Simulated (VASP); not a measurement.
# SrCo2P2 (I4/mmm) in VASP: a series of runs

SrCo2P2 is run at these levels: LDA; tasks: relaxation of cell and atoms, single point.

Everything below comes from runs of VASP 6.6.1. Logs are shortened: lines on timing, memory, paths and dates and some standing lists are left out, and cuts for length are marked.

### Step 1. The cell of the first run

The structure is tetragonal, space group I4/mmm (No. 139). The conventional cell has a = 3.818 Å, b = 3.818 Å, c = 9.690 Å, α = 90.00°, β = 90.00°, γ = 90.00°. Within 3.9 Å of Sr (site symmetry 4/mmm) lie 10 P at 2.99 to 3.57 Å and 8 Co at 3.08 Å and 4 Sr at 3.82 Å. Within 2.9 Å of Co (site symmetry -4m2) lie 4 P at 2.23 Å and 4 Co at 2.70 Å. Within 3.0 Å of P (site symmetry 4mm) lie 4 Co at 2.23 Å and 1 P at 2.56 Å and 4 Sr at 2.99 Å.

### Step 2. Relaxation of cell and atoms, LDA, target pressure 12.8 GPa, at which the enthalpy is minimised

The input, INCAR:

```
SYSTEM = SrCo2P2
ALGO = Normal
EDIFF = 1E-6
EDIFFG = -0.01
ENCUT = 600
GGA = CA
IBRION = 2
ISIF = 3
ISMEAR = 0
LASPH = .True.
LCHARG = .False.
LREAL = .False.
LWAVE = .False.
NELM = 100
NSW = 80
PREC = Accurate
PSTRESS = 128.0
SIGMA = 0.05
```

The input, KPOINTS:

```
k-points
0
Gamma
  12 12 12
  0 0 0
```

The input, POSCAR:

```
SrCo2P2
1.0
   -1.9090000000      1.9090000000      4.8450000000
    1.9090000000     -1.9090000000      4.8450000000
    1.9090000000      1.9090000000     -4.8450000000
Sr Co P
1 2 2
Direct
    0.0000000000      0.0000000000      0.0000000000
    0.7500000000      0.2500000000      0.5000000000
    0.2500000000      0.7500000000      0.5000000000
    0.3680000000      0.3680000000      0.0000000000
    0.6320000000      0.6320000000      0.0000000000
```

Potentials or basis: VASP PAW LDA potentials, release 64 (Sr_sv, Co, P).

Command:

```bash
$ cat potpaw_LDA.64/Sr_sv/POTCAR potpaw_LDA.64/Co/POTCAR potpaw_LDA.64/P/POTCAR > POTCAR
$ mpirun -np 1 vasp_std > vasp.out
```

OUTCAR:

```text
SYSTEM = SrCo2P2
   EDIFF = 1E-6
   EDIFFG = -0.01
   ENCUT = 600
   GGA = CA
   IBRION = 2
   ISIF = 3
   ISMEAR = 0
   LASPH = .True.
   LREAL = .False.
   NELM = 100
   NSW = 80
   PREC = Accurate
   PSTRESS = 128.0

 ion  position               nearest neighbor table
   1  0.000  0.000  0.000-   5 2.99   5 2.99   5 2.99   4 2.99   5 2.99   4 2.99   4 2.99   4 2.99
                             2 3.08   3 3.08   2 3.08   3 3.08   2 3.08   2 3.08   3 3.08   3 3.08
   2  0.750  0.250  0.500-   4 2.23   5 2.23   4 2.23   5 2.23   3 2.70   3 2.70   3 2.70   3 2.70
                             1 3.08   1 3.08   1 3.08   1 3.08
   3  0.250  0.750  0.500-   4 2.23   5 2.23   4 2.23   5 2.23   2 2.70   2 2.70   2 2.70   2 2.70
                             1 3.08   1 3.08   1 3.08   1 3.08
   4  0.368  0.368  0.000-   2 2.23   3 2.23   3 2.23   2 2.23   5 2.56   1 2.99   1 2.99   1 2.99
                             1 2.99   1 3.57
   5  0.632  0.632  0.000-   3 2.23   2 2.23   2 2.23   3 2.23   4 2.56   1 2.99   1 2.99   1 2.99
                             1 2.99   1 3.57

  LATTYP: Found a body centered tetragonal cell.
 ALAT       =     3.8180000000
 C/A-ratio  =     2.5379779990

  Lattice vectors:

 A1 = (  -1.9090000000,   1.9090000000,   4.8450000000)
 A2 = (   1.9090000000,  -1.9090000000,   4.8450000000)
 A3 = (   1.9090000000,   1.9090000000,  -4.8450000000)

Analysis of symmetry for initial positions (statically):
=====================================================================
 Subroutine PRICEL returns:
 Original cell was already a primitive cell.

 Routine SETGRP: Setting up the symmetry group for a
 body centered tetragonal supercell.

 Subroutine GETGRP returns: Found 16 space group operations
 (whereof 16 operations were pure point group operations)
 out of a pool of 16 trial point group operations.

The static configuration has the point symmetry D_4h.

Analysis of symmetry for dynamics (positions and initial velocities):
=====================================================================
 Subroutine PRICEL returns:
 Original cell was already a primitive cell.

 Routine SETGRP: Setting up the symmetry group for a
 body centered tetragonal supercell.

 Subroutine GETGRP returns: Found 16 space group operations
 (whereof 16 operations were pure point group operations)
 out of a pool of 16 trial point group operations.

The dynamic configuration has the point symmetry D_4h.

 Subroutine INISYM returns: Found 16 space group operations
 (whereof 16 operations are pure point group operations),
 and found     1 'primitive' translations

----------------------------------------------------------------------------------------

                                     Primitive cell

  volume of cell :      70.6262

  direct lattice vectors                    reciprocal lattice vectors
    -1.909000000  1.909000000  4.845000000     0.000000000  0.261917234  0.103199174
     1.909000000 -1.909000000  4.845000000     0.261917234  0.000000000  0.103199174
     1.909000000  1.909000000 -4.845000000     0.261917234  0.261917234  0.000000000

  length of vectors
     5.546403069  5.546403069  5.546403069     0.281515021  0.281515021  0.370406905

  position of ions in fractional coordinates (direct lattice)
     0.000000000  0.000000000  0.000000000
     0.750000000  0.250000000  0.500000000
     0.250000000  0.750000000  0.500000000
     0.368000000  0.368000000  0.000000000
     0.632000000  0.632000000  0.000000000

  ion indices of the primitive-cell ions
   primitive index   ion index
                 1           1
                 2           2
                 3           3
                 4           4
                 5           5

----------------------------------------------------------------------------------------

 KPOINTS: k-points

Automatic generation of k-mesh.
 Grid dimensions read from file:
 generate k-points for:   12   12   12

 Generating k-lattice:

  Cartesian coordinates                     Fractional coordinates (reciprocal lattice)
     0.000000000  0.021826436  0.008599931     0.083333333  0.000000000  0.000000000
     0.021826436  0.000000000  0.008599931     0.000000000  0.083333333  0.000000000
     0.021826436  0.021826436  0.000000000     0.000000000  0.000000000  0.083333333

  Length of vectors
     0.023459585  0.023459585  0.030867242

  Shift w.r.t. Gamma in fractional coordinates (k-lattice)
     0.000000000  0.000000000  0.000000000

 Subroutine IBZKPT returns following result:
 ===========================================

 Found    163 irreducible k-points:

 Following reciprocal coordinates:
            Coordinates               Weight
  0.000000  0.000000  0.000000      1.000000
  0.083333  0.000000 -0.000000      8.000000
  0.166667 -0.000000  0.000000      8.000000
  0.250000 -0.000000  0.000000      8.000000
  0.333333 -0.000000  0.000000      8.000000
  0.416667 -0.000000  0.000000      8.000000
[... 16 lines left out ...]
  0.500000  0.166667  0.000000     16.000000
 -0.416667  0.166667 -0.000000     16.000000
 [... further k-points ...]
   k-points           NKPTS =    163   k-points in BZ     NKDIM =    163   number of bands    NBANDS=     23
   number of dos      NEDOS =    301   number of ions     NIONS =      5
   total plane-waves  NPLWV = 110592
   dimension x,y,z NGX =    48 NGY =   48 NGZ =   48
   dimension x,y,z NGXF=    96 NGYF=   96 NGZF=   96
   ions per type =               1   2   2
   NGX,Y,Z   is equivalent  to a cutoff of  14.39, 14.39, 14.39 a.u.
   NGXF,Y,Z  is equivalent  to a cutoff of  28.77, 28.77, 28.77 a.u.
 SYSTEM =  SrCo2P2
   PREC   = accura    normal or accurate (medium, high low for compatibility)
   ISTART =      0    job   : 0-new  1-cont  2-samecut
   ICHARG =      2    charge: 1-file 2-atom 10-const
   ISPIN  =      1    spin polarized calculation?
   LNONCOLLINEAR =      F non collinear calculations
   LSORBIT =      F    spin-orbit coupling
   LASPH  =      T    aspherical Exc in radial PAW
   ENCUT  =  600.0 eV  44.10 Ry    6.64 a.u.  11.08 11.08 11.08*2*pi/ulx,y,z
   NELM   =    100;   NELMIN=  2; NELMDL= -5     # of ELM steps
   EDIFF  = 0.1E-05   stopping-criterion for ELM
   LREAL  =      F    real-space projection
   EDIFFG = -.1E-01   stopping-criterion for IOM
   NSW    =     80    number of steps for IOM
   IBRION =      2    ionic relax: 0-MD 1-quasi-New 2-CG
   NFREE  =      1    steps in history (QN), initial steepest desc. (CG)
   ISIF   =      3    stress and relaxation
   ISYM   =      2    0-nonsym 1-usesym 2-fastsym
   POTIM  = 0.5000    time-step for ionic-motion
   TEBEG  =    0.0;   TEEND  =   0.0 temperature during run
   PSTRESS=  128.0 pullay stress
   NELECT =      38.0000    total number of electrons
   NUPDOWN=      -1.0000    fix difference up-down
   EMIN   =  10.00;   EMAX   =-10.00  energy-range for DOS
   EFERMI =   0.00;   METHOD = LEGACY
   ISMEAR =     0;   SIGMA  =   0.05  broadening in eV -4-tet -1-fermi 0-gaus
   EFERMI_NEDOS =   21; number of points for ismear=-14 and -15
   IALGO  =     38    algorithm
   IMIX   =      4    mixing-type and parameters
     AMIX     =   0.40;   BMIX     =  1.00
     AMIX_MAG =   1.60;   BMIX_MAG =  1.00
  volume/ion in A,a.u.               =      14.13        95.32
  Fermi-wavevector in a.u.,A,eV,Ry     =   1.331519  2.516207 24.122365  1.772944
  Thomas-Fermi vector in A             =   2.460524
   LORBIT       =      0    0 simple, 1 ext, 2 COOP (PROOUT), +10 PAW based schemes
   GGA     = CA    functional components
   LHFCALC =     F    Hartree Fock is set to
   AEXX    =    0.0000 exact exchange contribution
   IVDW    =     0    specifies the selected vdW correction
   LEPSILON=     F    determine dielectric tensor
   LRPA    =     F    only Hartree local field effects (RPA)
 conjugate gradient relaxation of ions
 non-spin polarized calculation
 Gauss-broadening in eV      SIGMA  =   0.05
  energy-cutoff  :      600.00
  volume of cell :       70.63
 maximum number of plane-waves:      2380
 NGX is ok and might be reduce to    48
   NGX = 23   NGY = 23   NGZ = 23

--------------------------------------- Ionic step        1  -------------------------------------------

 number of electron      38.0000000 magnetization

 Free energy of the ion-electron system (eV)
  ---------------------------------------------------
  ext. energy  EPLUGINS =         0.00000000
  ---------------------------------------------------
  free energy    TOTEN  =       -34.72164658 eV

  energy without entropy =      -34.71035944  energy(sigma->0) =      -34.71600301

------------------------ aborting loop because EDIFF is reached ----------------------------------------

  FORCE on cell =-STRESS in cart. coord.  units (eV):
  Direction    XX          YY          ZZ          XY          YZ          ZX
  --------------------------------------------------------------------------------------
  -------------------------------------------------------------------------------------
  Total        0.0973407      0.0973407      0.6419608      0.0000000      0.0000000      0.0000000
  in kB        2.2082050      2.2082050     14.5630868      0.0000000      0.0000000      0.0000000
  external PRESSURE =    -121.6735010 kB  Pullay stress =     128.0000000 kB
[... 28 lines left out ...]
--------------------------------------- Ionic step        2  -------------------------------------------

 number of electron      37.9999997 magnetization

 E-fermi :  10.6954     XC(G=0): -12.8795

 val. band max:       10.6950713080   @ k =   0.3333   0.0833   0.0000
 cond. band min:      10.6963488884   @ k =  -0.4167  -0.4167   0.2500
 fundamental gap:      0.0012775804
 Fermi energy:        10.6954001487

 k-point     1 :       0.0000    0.0000    0.0000
  band No.  band energies     occupation
      1     -23.0802      2.00000
      2      -5.8316      2.00000
      3      -5.3679      2.00000
      4      -5.3679      2.00000
      5      -3.6224      2.00000
      6       0.0792      2.00000
[... 613 lines left out ...]
     22      13.2270      0.00000
     23      15.3222      0.00000

 [... further k-points ...]
[... 5 lines left out ...]
  --------------------------------------------------------------------------------------
  -------------------------------------------------------------------------------------
  Total       15.1875431     15.1875431     13.8875335      0.0000000      0.0000000     -0.0000000
  in kB      404.0812247    404.0812247    369.4930449      0.0000000      0.0000000     -0.0000000
  external PRESSURE =     264.5518314 kB  Pullay stress =     128.0000000 kB
[... 192 lines left out ...]
--------------------------------------- Ionic step        7  -------------------------------------------

 number of electron      38.0000001 magnetization

 Free energy of the ion-electron system (eV)
  ---------------------------------------------------
  ext. energy  EPLUGINS =         0.00000000
  ---------------------------------------------------
  free energy    TOTEN  =       -34.56053581 eV

  energy without entropy =      -34.54957141  energy(sigma->0) =      -34.55505361

 E-fermi :   9.4412     XC(G=0): -12.3944

 val. band max:        9.4407759367   @ k =   0.1667   0.1667   0.1667
 cond. band min:       9.4429808153   @ k =   0.4167   0.3333   0.0000
 fundamental gap:      0.0022048786
 Fermi energy:         9.4412159226

 k-point     1 :       0.0000    0.0000    0.0000
  band No.  band energies     occupation
      1     -24.5056      2.00000
      2      -7.0662      2.00000
      3      -6.7675      2.00000
      4      -6.7675      2.00000
      5      -4.2866      2.00000
      6      -0.7970      2.00000
[... 613 lines left out ...]
     22      11.7018      0.00000
     23      13.7792      0.00000

 [... further k-points ...]
[... 5 lines left out ...]
  --------------------------------------------------------------------------------------
  -------------------------------------------------------------------------------------
  Total        5.3071869      5.3071869      5.2530411      0.0000000     -0.0000000      0.0000000
  in kB      128.2523521    128.2523521    126.9438752      0.0000000     -0.0000000      0.0000000
  external PRESSURE =      -0.1838068 kB  Pullay stress =     128.0000000 kB
[... 24 lines left out ...]
  energy  without entropy=      -34.5495714093  energy(sigma->0) =      -34.55505361

  enthalpy is  TOTEN    =       -29.2637914426 eV   P V=        5.2967443698

 reached required accuracy - stopping structural energy minimisation
```

It took 46 min on 1 thread of Intel Xeon Platinum 8375C at 2.90GHz (Ice Lake), shared host; peak memory 0.55 GiB.

What came out:

| Item | Value |
| --- | --- |
| Free energy | -34.5605 eV |
| Relaxed volume | 13.26 Å³/atom |
| Relaxed cell | a = 5.435 Å, b = 5.435 Å, c = 5.435 Å, α = 139.80°, β = 139.80°, γ = 58.16° |
| Space group after relaxing (to 0.1 Å) | I4/mmm (No. 139) |
| Energy change on relaxing (the run minimises the enthalpy) | +32.2 meV/atom |
| Ionic steps | 7 |
| Pressure after relaxing | 12.8 GPa |
| Band gap on the k mesh | zero (bands 19 and 20 overlap by 0.49 eV) |

Forces in eV/Å, atoms in the order of the input:
```
Sr   0.000  0.000  0.000
Co   0.000  0.000  0.000
Co   0.000  0.000  0.000
P    0.000  0.000 -0.002
P    0.000  0.000  0.002
```

Step by step:
| step | energy change (eV) | largest force (eV/Å) | pressure (GPa) | volume (Å³) |
| --- | --- | --- | --- | --- |
| 1 | 0.0000 | 0.7702 | 0.63 | 70.63 |
| 2 | 1.1403 | 1.5944 | 39.26 | 60.22 |
| 3 | 0.1525 | 0.0262 | 12.48 | 66.41 |
| 4 | 0.1591 | 0.0079 | 12.71 | 66.32 |
| 5 | 0.1659 | 0.0098 | 12.99 | 66.24 |
| 6 | 0.1552 | 0.0160 | 12.58 | 66.37 |
| 7 | 0.1611 | 0.0021 | 12.78 | 66.30 |

Final structure:
```
Sr Co P
1.0
    -1.86800    1.86800    4.75004
     1.86800   -1.86800    4.75004
     1.86800    1.86800   -4.75004
Sr Co P
1 2 2
Direct
  0.00000 0.00000 0.00000
  0.75000 0.25000 0.50000
  0.25000 0.75000 0.50000
  0.36657 0.36657 0.00000
  0.63343 0.63343 0.00000
```

Levels at points of the mesh, in eV from the Fermi level:
```
           k point  band 16  band 17  band 18  band 19  band 20  band 21  band 22  band 23
(0.00, 0.00, 0.00)    -1.24    -1.11    -1.11    -0.37     0.06     1.61     1.61     4.49
(0.50, 0.00, 0.00)    -2.20    -1.86    -1.39    -0.03     1.00     1.33     1.87     3.92
(0.50, 0.50, 0.00)    -1.60    -1.50    -1.48    -1.25    -0.06     0.01     0.64     5.08
(0.50, 0.50, 0.50)    -0.74    -0.74    -0.46    -0.37     1.37     1.63     2.94     2.94
```

Caveat: the cell is relaxed towards a set pressure, so the run minimises the enthalpy, not the energy; the run has no spin polarisation. LDA usually gives volumes a few per cent too small.

### Step 3. Single point, LDA

This run uses another cell than the first one, of 13.21 Å³/atom.

The input, INCAR:

```
SYSTEM = SrCo2P2
ALGO = Normal ; EDIFF = 1E-7
ENCUT = 520 ; ISIF = 2
ISMEAR = 0 ; LASPH = .TRUE.
LCHARG = .FALSE. ; LREAL = .FALSE.
LWAVE = .FALSE. ; NBANDS = 27
NELM = 100 ; PREC = Accurate
SIGMA = 0.05
```

The input, KPOINTS:

```
k-points
0
G
  12 12 12
  0 0 0
```

The input, POSCAR:

```
SrCo2P2
1.0
   -1.8657895422      1.8657895422      4.7447037008
    1.8657895422     -1.8657895422      4.7447037008
    1.8657895422      1.8657895422     -4.7447037008
Sr Co P
1 2 2
Direct
    0.0000000000      0.0000000000      0.0000000000
    0.7500000000      0.2500000000      0.5000000000
    0.2500000000      0.7500000000      0.5000000000
    0.3669171535      0.3669171535      0.0000000000
    0.6330828465      0.6330828465      0.0000000000
```

Potentials or basis: VASP PAW LDA potentials, release 64 (Sr_sv, Co, P).

Command:

```bash
$ cat potpaw_LDA.64/Sr_sv/POTCAR potpaw_LDA.64/Co/POTCAR potpaw_LDA.64/P/POTCAR > POTCAR
$ mpirun -np 1 vasp_std > vasp.out
```

Run time: 3.5 min. Hardware: 1 thread of Intel Xeon 6975P-C (Granite Rapids), shared host; peak memory 0.42 GiB.

It converged, with:

* Free energy: -34.5399 eV
* Pressure: 13.4 GPa
* Largest force: 0.013 eV/Å
* Band gap on the k mesh: zero (bands 19 and 20 overlap by 0.48 eV)

Forces on the atoms (eV/Å):
```
Sr   0.000  0.000  0.000
Co   0.000  0.000  0.000
Co   0.000  0.000  0.000
P    0.000  0.000  0.013
P    0.000  0.000 -0.013
```

Stress tensor (GPa, compression positive):
```
13.46  0.00  0.00
 0.00 13.46  0.00
 0.00  0.00 13.17
```

Levels at points of the mesh, in eV from the Fermi level:
```csv
k point,band 17,band 18,band 19,band 20,band 21,band 22
"(0.00, 0.00, 0.00)",-1.11,-1.11,-0.37,0.05,1.61,1.61
"(0.50, 0.00, 0.00)",-1.87,-1.40,-0.04,1.00,1.34,1.88
"(0.50, 0.50, 0.00)",-1.50,-1.48,-1.25,-0.05,0.01,0.66
"(0.50, 0.50, 0.50)",-0.74,-0.49,-0.37,1.37,1.66,2.96
```

Caveat: the cell stands under pressure; the run has no spin polarisation.
